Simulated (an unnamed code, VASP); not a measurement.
One calculation of CdSe, two programs

Contents of INCAR:

```
ALGO     = Normal         # electronic algorithm
EDIFF    = 1E-7           # SCF threshold, eV
ENCUT    = 520            # plane-wave cutoff, eV
GGA      = PE             # functional
ISIF     = 2              # what is computed and relaxed
ISMEAR   = 0              # smearing method
LASPH    = True           # aspherical terms in the spheres
LCHARG   = False          # write CHGCAR
LREAL    = False          # projectors in reciprocal space
LWAVE    = False          # write WAVECAR
NBANDS   = 16             # bands
NELM     = 80             # most SCF steps
PREC     = Accurate       # precision mode
SIGMA    = 0.05           # smearing width, eV
```

The input KPOINTS:

```
k-points
0
Gamma
  10 10 10
```

POSCAR

```
CdSe
1.0
    0.0000000000      2.9627810039      2.9627810039
    2.9627810039      0.0000000000      2.9627810039
    2.9627810039      2.9627810039      0.0000000000
Cd Se
1 1
Direct
    0.0000000000      0.0000000000      0.0000000000
    0.7500000000      0.7500000000      0.7500000000
```

Input for the unnamed code:

```yaml
crystal:
  lattice:
    - [0.0, 2.9627810039, 2.9627810039]
    - [2.9627810039, 0.0, 2.9627810039]
    - [2.9627810039, 2.9627810039, 0.0]
  atoms:
    - { symbol: Cd, position: [0.0, 0.0, 0.0] }
    - { symbol: Se, position: [0.75, 0.75, 0.75] }
basis:
  ecutwfc: 420
kpoints:
  mp_grid: { grid: [10, 10, 10] }
hamiltonian:
  xc: pbe
scf:
  occupations: { method: gaussian, width: 0.05 }
output:
  forces: true
  stress: true
  eigenvalues: true
  populations: true
```

Alike in both runs: task single point; functional PBE; k mesh 10 × 10 × 10; occupations gaussian, width 0.05 eV; no spin polarisation.

|  | VASP | unnamed code |
| --- | --- | --- |
| version | VASP 6.6.1 | unnamed code |
| potentials or method | VASP PAW PBE potentials, release 64 (Cd, Se) | scalar-relativistic, plane waves, PAW |
| plane-wave cutoff (eV) | 520 | 420 |
| valence electrons in the cell | 18 | 36 |

```csv
,VASP,unnamed code,unnamed code less VASP
gap on the k mesh at the Fermi level (eV),0.77,0.77,-0.004
least direct gap on the mesh (eV),0.77,0.77,-0.004
pressure (GPa),8.6,8.2,-0.45
```

VASP's potentials hold 18 valence electrons a cell and the unnamed code's 36, so a difference there can come from the potentials and not from the codes.

Run times:

|  | unnamed code | VASP |
| --- | --- | --- |
| wall time | 8.3 s | not given |
| run on | 1 thread | 1 core |
| processor | not recorded | AMD EPYC 7R13 (Zen 3) |
| launch command | `dft run input.yaml --threads 1 --pin off --max-ram 1331MiB --backend cpu --events-out ev --progress --plain --runs-dir out` | `mpirun -np 1 vasp_std > vasp.out` |

Each time is that of a single run on a shared host, so it is rough. A time includes anything else that the run computed. The unnamed code was a development build. These times show the scale of the cost.
